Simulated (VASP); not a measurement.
## TaS2: single point with PBEsol+D3(BJ)

TaS2, a slab with vacuum:

```xyz
3
Lattice="3.2248 0.0000 0.0000 -1.6124 2.7928 0.0000 0.0000 0.0000 24.5200" Properties=species:S:1:pos:R:3 pbc="T T T"
S     1.6124    0.9309    7.7605
S     1.6124    0.9309   10.9163
Ta    0.0000    1.8619    9.3420
```

| Quantity | Value |
| --- | --- |
| Program | VASP 6.6.1 |
| Task | single point |
| Functional | PBEsol |
| Dispersion | D3(BJ) |
| Potentials or basis | VASP PAW PBE potentials, release 64 (S, Ta_pv) |
| Cutoff | 400 eV |
| k mesh | 12 × 12 × 1 |
| Occupations | gaussian, width 0.04 eV |
| Spin | no spin polarisation |
| Dipole correction | yes |
| Further INCAR settings | ALGO = Normal; EDIFF = 1e-06; NBANDS = 18; NELMDL = -8 |

| Quantity | Value |
| --- | --- |
| Largest force | 0.092 eV/Å |
| Band gap on the k mesh | zero (an odd number of electrons rules out a gap without spin polarisation) |
| Dispersion energy per atom | -0.246 eV |

Forces in eV/Å, atoms in the order of the input:
```
S    0.000  0.000  0.012
S    0.000  0.000  0.080
Ta   0.000  0.000 -0.092
```

Levels at points of the mesh, in eV from the Fermi level:
| k point | band 9 | band 10 | band 11 | band 12 | band 13 | band 14 |
| --- | --- | --- | --- | --- | --- | --- |
| (0.00, 0.00, 0.00) | -1.71 | -0.96 | -0.96 | 0.86 | 3.64 | 3.64 |
| (0.50, 0.00, 0.00) | -2.78 | -1.66 | -0.90 | -0.27 | 4.22 | 4.49 |

It took 41 s on 1 thread of Intel Xeon 8481C, on a shared host, peak memory 0.3 GiB.

Caveat: the PAW data sets were made with another functional, which shifts forces and pressure a little; spin-orbit coupling is left out, which moves the levels of the heavy elements; an odd number of electrons without spin polarisation forces a metal; a magnetic or distorted state may lie lower.
